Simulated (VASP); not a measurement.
Set up this calculation in VASP 6.6.1, as the native input.

```
Task                   : single point
Functional             : LDA
Potentials or basis    : VASP PAW LDA potentials, release 64 (B, P)
Cutoff                 : 520 eV
k mesh                 : 10 × 10 × 10
Occupations            : gaussian, width 0.05 eV
Spin                   : no spin polarisation
Dipole correction      : no
Further INCAR settings : ALGO = Normal; EDIFF = 1e-06; NBANDS = 11
```

The structure of BP lies in POSCAR:

```
BP
1.0
   -0.0226900000      2.2690000000      2.2690000000
    2.2463100000      0.0000000000      2.2463100000
    2.2690000000      2.2690000000     -0.0226900000
B P
1 1
Direct
    0.0000000000      0.0000000000      0.0000000000
    0.7500000000      0.7500000000      0.7500000000
```

This cell differs from its parent crystal: strain -0.0200 x Voigt [0, 0, 0, 0, 1, 0].

These files were run (other wordings do the same):

INCAR

```
SYSTEM = BP
  PREC = Accurate
  ENCUT = 520
  EDIFF = 1E-6
  ISMEAR = 0
  SIGMA = 0.05
  LREAL = .False.
  LASPH = .True.
  NELM = 80
  ALGO = Normal
  ISIF = 2
  LWAVE = .False.
  LCHARG = .False.
  GGA = CA
  NBANDS = 11
```

KPOINTS

```
Automatic mesh
0
Gamma
  10 10 10
  0 0 0
```

Potentials or basis: VASP PAW LDA potentials, release 64 (B, P).

Run with:

```console
$ cat potpaw_LDA.64/B/POTCAR potpaw_LDA.64/P/POTCAR > POTCAR
$ mpirun -np 1 vasp_std > vasp.out
```

Results of the run:

```yaml
Pressure: -5.2 GPa
Largest_force: 0.134 eV/Å
Band_gap_on_the_k_mesh: 1.13 eV, indirect (least direct gap 3.15 eV)
```

Caveat: the cell differs from its parent crystal (strain -0.0200 x Voigt [0, 0, 0, 0, 1, 0]).

Wall time 9.3 s on 1 thread of Intel(R) Xeon(R) 6975P-C (Granite Rapids) (shared host), peak memory 0.15 GiB.
